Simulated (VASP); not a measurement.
# WS2 in VASP: further runs

Runs on WS2. Level: PBE+D3(BJ). Tasks: single point.

Program: VASP 6.6.1. These are calculated values, not measurements. Logs are shortened: lines on timing, memory, paths and dates and some standing lists are left out, and cuts for length are marked.

## Step 1: The cell of the first run

The cell holds a slab with vacuum, 6 atoms: a = 3.160 Å, b = 3.160 Å, c = 23.804 Å, α = 90.00°, β = 90.00°, γ = 120.00°.

## Step 2: Single point, PBE+D3(BJ) (layers slid over each other)

Input file INCAR:

```
PREC = Accurate
ENCUT = 400
EDIFF = 1E-6
ISMEAR = 0
SIGMA = 0.05
LREAL = False
LASPH = True
NELM = 120
ALGO = Normal
ISIF = 2
LWAVE = False
LCHARG = True
LDIPOL = True
IDIPOL = 3
DIPOL = 0.5 0.5 0.399
GGA = PE
IVDW = 12
LELF = True
LVHAR = True
LVACPOTAV = True
NBANDS = 35
GGA_COMPAT = False
NELMDL = -8
```

Input file KPOINTS:

```
regular mesh
0
Gamma
  9 9 1
```

Input file POSCAR:

```
WS2
1.0
    3.1595943651      0.0000000000      0.0000000000
   -1.5797971825      2.7362889858      0.0000000000
    0.0000000000      0.0000000000     23.8037626951
W S
2 4
Direct
    0.0000000000      0.0000000000      0.2552512706
    0.6666666667      1.8333333333      0.5426798354
    0.3333333333      0.6666666667      0.3214567985
    0.3333333333      0.6666666667      0.1890457428
    0.3333333333      1.1666666667      0.6088853632
    0.3333333333      1.1666666667      0.4764743076
```

Potentials or basis: VASP PAW PBE potentials, release 64 (W_sv, S).

Run with:

```sh
$ cat potpaw_PBE.64/W_sv/POTCAR potpaw_PBE.64/S/POTCAR > POTCAR
$ mpirun -np 1 vasp_std > vasp.out
```

OUTCAR:

```text
PREC = Accurate
   ENCUT = 400
   EDIFF = 1E-6
   ISMEAR = 0
   LREAL = False
   LASPH = True
   NELM = 120
   ISIF = 2
   GGA = PE
   IVDW = 12
   NELMDL = -8
 IVDW          = 12

 ion  position               nearest neighbor table
   1  0.000  0.000  0.255-   4 2.41   4 2.41   4 2.41   3 2.41   3 2.41   3 2.41
   2  0.667  0.833  0.543-   5 2.41   6 2.41   5 2.41   6 2.41   5 2.41   6 2.41
   3  0.333  0.667  0.321-   1 2.41   1 2.41   1 2.41
   4  0.333  0.667  0.189-   1 2.41   1 2.41   1 2.41
   5  0.333  0.167  0.609-   2 2.41   2 2.41   2 2.41
   6  0.333  0.167  0.476-   2 2.41   2 2.41   2 2.41

  LATTYP: Found a hexagonal cell.
 ALAT       =     3.1595943651
 C/A-ratio  =     7.5338033762

  Lattice vectors:

 A1 = (   3.1595943651,   0.0000000000,   0.0000000000)
 A2 = (  -1.5797971825,   2.7362889858,   0.0000000000)
 A3 = (   0.0000000000,   0.0000000000,  23.8037626951)

Analysis of symmetry for initial positions (statically):
=====================================================================
 Subroutine PRICEL returns:
 Original cell was already a primitive cell.

 Routine SETGRP: Setting up the symmetry group for a
 hexagonal supercell.

 Subroutine GETGRP returns: Found  4 space group operations
 (whereof  2 operations were pure point group operations)
 out of a pool of 24 trial point group operations.

The static configuration has the point symmetry C_1h.
 The point group associated with its full space group is C_2h.

Analysis of symmetry for dynamics (positions and initial velocities):
=====================================================================
 Subroutine PRICEL returns:
 Original cell was already a primitive cell.

 Routine SETGRP: Setting up the symmetry group for a
 hexagonal supercell.

 Subroutine GETGRP returns: Found  4 space group operations
 (whereof  2 operations were pure point group operations)
 out of a pool of 24 trial point group operations.

The dynamic configuration has the point symmetry C_1h.
 The point group associated with its full space group is C_2h.

 Subroutine INISYM returns: Found  4 space group operations
 (whereof  2 operations are pure point group operations),
 and found     1 'primitive' translations

----------------------------------------------------------------------------------------

                                     Primitive cell

  volume of cell :     205.7969

  direct lattice vectors                    reciprocal lattice vectors
     3.159594365  0.000000000  0.000000000     0.316496323  0.182729238  0.000000000
[... 104 lines left out ...]
   NELECT =      52.0000    total number of electrons
   NUPDOWN=      -1.0000    fix difference up-down
   EMIN   =  10.00;   EMAX   =-10.00  energy-range for DOS
   EFERMI =   0.00;   METHOD = LEGACY
   ISMEAR =     0;   SIGMA  =   0.05  broadening in eV -4-tet -1-fermi 0-gaus
   EFERMI_NEDOS =   21; number of points for ismear=-14 and -15
   IALGO  =     38    algorithm
   IMIX   =      4    mixing-type and parameters
     AMIX     =   0.40;   BMIX     =  1.00
     AMIX_MAG =   1.60;   BMIX_MAG =  1.00
  volume/ion in A,a.u.               =      34.30       231.46
  Fermi-wavevector in a.u.,A,eV,Ry     =   1.034974  1.955818 14.574182  1.071172
  Thomas-Fermi vector in A             =   2.169296
   LORBIT       =      0    0 simple, 1 ext, 2 COOP (PROOUT), +10 PAW based schemes
   GGA     = PE    functional components
   LHFCALC =     F    Hartree Fock is set to
   AEXX    =    0.0000 exact exchange contribution
   IVDW    =    12    specifies the selected vdW correction
   LEPSILON=     F    determine dielectric tensor
   LRPA    =     F    only Hartree local field effects (RPA)
 non-spin polarized calculation
 Gauss-broadening in eV      SIGMA  =   0.05
  energy-cutoff  :      400.00
  volume of cell :      205.80
 maximum number of plane-waves:      3765
 NGX is ok and might be reduce to    24
   NGX = 11   NGY = 11   NGZ = 77

 dipolmoment           0.000000      0.000000      0.000012 electrons x Angstroem

 number of electron      51.9999996 magnetization

 dipolmoment           0.000000      0.000000     -0.000003 electrons x Angstroem

 Free energy of the ion-electron system (eV)
  ---------------------------------------------------
  ext. energy  EPLUGINS =         0.00000000
  ---------------------------------------------------
  free energy    TOTEN  =       -47.32801850 eV

  energy without entropy =      -47.32801850  energy(sigma->0) =      -47.32801850

 E-fermi :   1.3676     XC(G=0):  -6.1925

 val. band max:        0.9062603048   @ k =   0.0000   0.0000   0.0000
 cond. band min:       2.7353092115   @ k =   0.3333   0.3333   0.0000
 fundamental gap:      1.8290489068
 Fermi energy:         1.3675703102

 k-point     1 :       0.0000    0.0000    0.0000
  band No.  band energies     occupation
      1     -73.1947      2.00000
      2     -73.1947      2.00000
      3     -37.4456      2.00000
      4     -37.4456      2.00000
      5     -37.2714      2.00000
      6     -37.2714      2.00000
[... 901 lines left out ...]
     34       6.1234      0.00000
     35       7.0260      0.00000

 [... further k-points ...]

------------------------ aborting loop because EDIFF is reached ----------------------------------------

 Edisp (eV)   -2.07483

 E8    (eV) :    -0.9017

  FORCE on cell =-STRESS in cart. coord.  units (eV):
  Direction    XX          YY          ZZ          XY          YZ          ZX
  --------------------------------------------------------------------------------------
  -------------------------------------------------------------------------------------
  Total      -0.20816    -0.19428    -0.64769    -0.01202    -0.00903    -0.01563
  in kB      -1.62057    -1.51253    -5.04245    -0.09356    -0.07027    -0.12171
  external pressure =       -2.73 kB  Pullay stress =        0.00 kB

 VOLUME and BASIS-vectors are now :
 -----------------------------------------------------------------------------
  energy-cutoff  :      400.00
  volume of cell :      205.80
      direct lattice vectors                 reciprocal lattice vectors
     3.159594365  0.000000000  0.000000000     0.316496323  0.182729238  0.000000000
    -1.579797182  2.736288986  0.000000000     0.000000000  0.365458475  0.000000000
     0.000000000  0.000000000 23.803762695     0.000000000  0.000000000  0.042010165

 POSITION                                       TOTAL-FORCE (eV/Angst)
 -----------------------------------------------------------------------------------
      0.00000      0.00000      6.07594         0.002109      0.001218      0.042861
      0.78990      2.28024     12.91782        -0.002109     -0.001218     -0.042861
     -0.00000      1.82419      7.65188         0.001931      0.001115      0.071167
     -0.00000      1.82419      4.50000        -0.000655     -0.000378      0.001246
      0.78990      0.45605     14.49376         0.000655      0.000378     -0.001246
      0.78990      0.45605     11.34188        -0.001931     -0.001115     -0.071167
 -----------------------------------------------------------------------------------
    total drift:                                0.000000      0.000000     -0.000280

  FREE ENERGIE OF THE ION-ELECTRON SYSTEM (eV)
  ---------------------------------------------------
  free  energy   TOTEN  =       -49.4028459871 eV

  energy  without entropy=      -49.4028459871  energy(sigma->0) =      -49.40284599

 vacuum level on the upper side and lower side of the slab         6.467         6.467
```

OSZICAR:

```text
N       E                     dE             d eps       ncg     rms          rms(c)
DAV:   1     0.431827475510E+03    0.43183E+03   -0.24876E+04  2070   0.109E+03
DAV:   2    -0.204469215294E+02   -0.45227E+03   -0.43828E+03  2174   0.318E+02
DAV:   3    -0.492071611424E+02   -0.28760E+02   -0.28418E+02  2233   0.794E+01
[... 18 lines left out ...]
DAV:  22    -0.473280026493E+02   -0.33629E-04   -0.20805E-06  1521   0.685E-03    0.389E-03
DAV:  23    -0.473280090330E+02   -0.63838E-05   -0.31383E-07  1338   0.225E-03    0.243E-03
DAV:  24    -0.473280162761E+02   -0.72431E-05   -0.43843E-07  1409   0.185E-03    0.160E-03
DAV:  25    -0.473280179493E+02   -0.16732E-05   -0.77651E-08  1254   0.108E-03    0.440E-04
DAV:  26    -0.473280184955E+02   -0.54619E-06   -0.37047E-08  1106   0.668E-04
   1 F= -.49402846E+02 E0= -.49402846E+02  d E =-.374595E-40
```

Run time: 6.1 min. Hardware: 1 thread of Intel Xeon 8259CL, shared host; peak memory 0.35 GiB.

What came out:

| Property | Result |
| --- | --- |
| Free energy | -49.4028 eV |
| Largest force | 0.071 eV/Å |
| Band gap on the k mesh | 1.83 eV (least direct gap 1.91 eV) |
| Dispersion energy per atom | -0.346 eV |

Forces in eV/Å, atoms in the order of the input:
```
W    0.002  0.001  0.043
W   -0.002 -0.001 -0.043
S    0.002  0.001  0.071
S   -0.001  0.000  0.001
S    0.001  0.000 -0.001
S   -0.002 -0.001 -0.071
```

Caveat: the cell differs from its parent crystal (layers slid over each other); spin-orbit coupling is left out, which moves the levels of the heavy elements.

## Step 3: Single point, PBE+D3(BJ) (layers slid over each other)

Changes to INCAR since step 2:

```diff
@@ -11,3 +11,3 @@
 LWAVE = False
-LCHARG = True
+LCHARG = False
 LDIPOL = True
@@ -17,5 +17,2 @@
 IVDW = 12
-LELF = True
-LVHAR = True
-LVACPOTAV = True
 NBANDS = 35
```

KPOINTS is that of step 2.

Input file POSCAR:

```
WS2
1.0
    3.1595943651      0.0000000000      0.0000000000
   -1.5797971825      2.7362889858      0.0000000000
    0.0000000000      0.0000000000     23.8037626951
W S
2 4
Direct
    0.0000000000      0.0000000000      0.2552512706
    0.8333333333      1.6666666667      0.5426798354
    0.3333333333      0.6666666667      0.3214567985
    0.3333333333      0.6666666667      0.1890457428
    0.5000000000      1.0000000000      0.6088853632
    0.5000000000      1.0000000000      0.4764743076
```

Potentials or basis: VASP PAW PBE potentials, release 64 (W_sv, S).

Run with:

```sh
$ cat potpaw_PBE.64/W_sv/POTCAR potpaw_PBE.64/S/POTCAR > POTCAR
$ mpirun -np 1 vasp_std > vasp.out
```

OUTCAR:

```text
PREC = Accurate
   ENCUT = 400
   EDIFF = 1E-6
   ISMEAR = 0
   LREAL = False
   LASPH = True
   NELM = 120
   ISIF = 2
   GGA = PE
   IVDW = 12
   NELMDL = -8
 IVDW          = 12

 ion  position               nearest neighbor table
   1  0.000  0.000  0.255-   4 2.41   4 2.41   4 2.41   3 2.41   3 2.41   3 2.41
   2  0.833  0.667  0.543-   5 2.41   6 2.41   5 2.41   6 2.41   5 2.41   6 2.41
   3  0.333  0.667  0.321-   1 2.41   1 2.41   1 2.41
   4  0.333  0.667  0.189-   1 2.41   1 2.41   1 2.41
   5  0.500  0.000  0.609-   2 2.41   2 2.41   2 2.41
   6  0.500  0.000  0.476-   2 2.41   2 2.41   2 2.41

  LATTYP: Found a hexagonal cell.
 ALAT       =     3.1595943651
 C/A-ratio  =     7.5338033762
[... 1128 lines left out ...]
  Total      -0.21734    -0.18402    -0.55125    -0.00000     0.06374     0.00000
  in kB      -1.69207    -1.43265    -4.29161    -0.00000     0.49620     0.00000
  external pressure =       -2.47 kB  Pullay stress =        0.00 kB

 VOLUME and BASIS-vectors are now :
 -----------------------------------------------------------------------------
  energy-cutoff  :      400.00
  volume of cell :      205.80
      direct lattice vectors                 reciprocal lattice vectors
     3.159594365  0.000000000  0.000000000     0.316496323  0.182729238  0.000000000
    -1.579797182  2.736288986  0.000000000     0.000000000  0.365458475  0.000000000
     0.000000000  0.000000000 23.803762695     0.000000000  0.000000000  0.042010165

 POSITION                                       TOTAL-FORCE (eV/Angst)
 -----------------------------------------------------------------------------------
      0.00000      0.00000      6.07594        -0.000000     -0.004011      0.039742
      1.57980      1.82419     12.91782         0.000000      0.004011     -0.039742
     -0.00000      1.82419      7.65188        -0.000000     -0.009779      0.052216
     -0.00000      1.82419      4.50000        -0.000000     -0.000051      0.000744
      1.57980      0.00000     14.49376         0.000000      0.000051     -0.000744
      1.57980      0.00000     11.34188         0.000000      0.009779     -0.052216
 -----------------------------------------------------------------------------------
    total drift:                                0.000000     -0.000000     -0.000275

  FREE ENERGIE OF THE ION-ELECTRON SYSTEM (eV)
  ---------------------------------------------------
  free  energy   TOTEN  =       -49.3961560492 eV

  energy  without entropy=      -49.3961560492  energy(sigma->0) =      -49.39615605

 vacuum level on the upper side and lower side of the slab         6.368         6.367
```

OSZICAR:

```text
N       E                     dE             d eps       ncg     rms          rms(c)
DAV:   1     0.429046673618E+03    0.42905E+03   -0.24927E+04  2054   0.109E+03
DAV:   2    -0.207872075691E+02   -0.44983E+03   -0.43695E+03  2182   0.316E+02
DAV:   3    -0.491898699058E+02   -0.28403E+02   -0.28073E+02  2228   0.792E+01
[... 18 lines left out ...]
DAV:  22    -0.473216466282E+02   -0.34065E-04   -0.21313E-06  1521   0.697E-03    0.385E-03
DAV:  23    -0.473216525812E+02   -0.59530E-05   -0.30349E-07  1336   0.224E-03    0.239E-03
DAV:  24    -0.473216599583E+02   -0.73771E-05   -0.43628E-07  1398   0.186E-03    0.166E-03
DAV:  25    -0.473216617400E+02   -0.17817E-05   -0.83737E-08  1256   0.112E-03    0.447E-04
DAV:  26    -0.473216622740E+02   -0.53405E-06   -0.37842E-08  1106   0.685E-04
   1 F= -.49396156E+02 E0= -.49396156E+02  d E =-.151735E-35
```

stdout:

```text
POSCAR found type information on POSCAR W S
 POSCAR found :  2 types and       6 ions
 scaLAPACK will be used
 LDA part: xc-table for (Slater+PW92), standard interpolation
 POSCAR, INCAR and KPOINTS ok, starting setup
 FFT: planning ... GRIDC
 FFT: planning ... GRID_SOFT
 FFT: planning ... GRID
 WAVECAR not read
 entering main loop
```

It took 6.4 min on 1 thread of Intel Xeon 8259CL, shared host; peak memory 0.35 GiB.

What came out:

```
Free energy                : -49.3962 eV
Largest force              : 0.053 eV/Å
Band gap on the k mesh     : 1.82 eV (least direct gap 1.92 eV)
Dispersion energy per atom : -0.346 eV
```

Forces in eV/Å, atoms in the order of the input:
```
W    0.000 -0.004  0.040
W    0.000  0.004 -0.040
S    0.000 -0.010  0.052
S    0.000  0.000  0.001
S    0.000  0.000 -0.001
S    0.000  0.010 -0.052
```

Levels at points of the mesh, in eV from the valence-band top:
| k point | band 24 | band 25 | band 26 | band 27 | band 28 | band 29 |
| --- | --- | --- | --- | --- | --- | --- |
| (0.00, 0.00, 0.00) | -1.67 | -0.40 | 0.00 | 2.83 | 2.83 | 2.83 |

Caveat: the cell differs from its parent crystal (layers slid over each other); spin-orbit coupling is left out, which moves the levels of the heavy elements.

## Step 4: Single point, PBE+D3(BJ) (layers slid over each other)

Input file INCAR:

```
SYSTEM = WS2
PREC = Accurate ; ENCUT = 400
EDIFF = 1E-6 ; ISMEAR = 0
SIGMA = 0.05 ; LREAL = .FALSE.
LASPH = .TRUE. ; NELM = 120
ALGO = Normal ; ISIF = 2
LWAVE = .FALSE. ; LCHARG = .FALSE.
LDIPOL = .TRUE. ; IDIPOL = 3
DIPOL = 0.5 0.5 0.399 ; GGA = PE
IVDW = 12 ; NBANDS = 35
GGA_COMPAT = .FALSE. ; NELMDL = -8
```

Input file KPOINTS:

```
Automatic mesh
0
G
  9 9 1
  0 0 0
```

Input file POSCAR:

```
WS2
1.0
    3.1595943651      0.0000000000      0.0000000000
   -1.5797971825      2.7362889858      0.0000000000
    0.0000000000      0.0000000000     23.8037626951
W S
2 4
Direct
    0.0000000000      0.0000000000      0.2552512706
    1.0000000000      1.5000000000      0.5426798354
    0.3333333333      0.6666666667      0.3214567985
    0.3333333333      0.6666666667      0.1890457428
    0.6666666667      0.8333333333      0.6088853632
    0.6666666667      0.8333333333      0.4764743076
```

Run with:

```sh
$ cat potpaw_PBE.64/W_sv/POTCAR potpaw_PBE.64/S/POTCAR > POTCAR
$ mpirun -np 1 vasp_std > vasp.out
```

Wall time 5.2 min (1 thread of Intel Xeon 8259CL, shared host); peak memory 0.35 GiB.

Results (log left out):

```
Free energy                : -49.3977 eV
Largest force              : 0.058 eV/Å
Band gap on the k mesh     : 1.82 eV (least direct gap 1.91 eV)
Dispersion energy per atom : -0.346 eV
```

Forces on the atoms (eV/Å):
```
W   -0.006 -0.003  0.039
W    0.006  0.003 -0.039
S   -0.010 -0.006  0.057
S    0.001  0.000  0.001
S   -0.001  0.000 -0.001
S    0.010  0.006 -0.057
```

Levels at points of the mesh, in eV from the valence-band top:
```tsv
k point	band 22	band 23	band 24	band 25	band 26	band 27	band 28	band 29	band 30	band 31
(0.00, 0.00, 0.00)	-1.67	-1.67	-1.67	-0.39	0.00	2.82	2.83	2.84	2.84	2.96
```

Caveat: the cell differs from its parent crystal (layers slid over each other); spin-orbit coupling is left out, which moves the levels of the heavy elements.

## Step 5: Overview

| cell | gap on the mesh (eV) | largest force (eV/Å) |
| --- | --- | --- |
| as given, atomic positions A | 1.83 | 0.07 |
| as given, atomic positions B | 1.82 | 0.05 |
| as given, atomic positions C | 1.82 | 0.06 |

Alike in all rows: task single point; level PBE+D3(BJ); potentials or basis VASP PAW PBE potentials, release 64 (W_sv, S); no spin polarisation; k mesh 9 × 9 × 1; cutoff (eV) 400; smearing gaussian 0.05 eV.

Caveats: spin-orbit coupling is left out, which moves the levels of the heavy elements.

Total energies depend on the potentials used, so only differences within one code and one set of settings carry meaning.
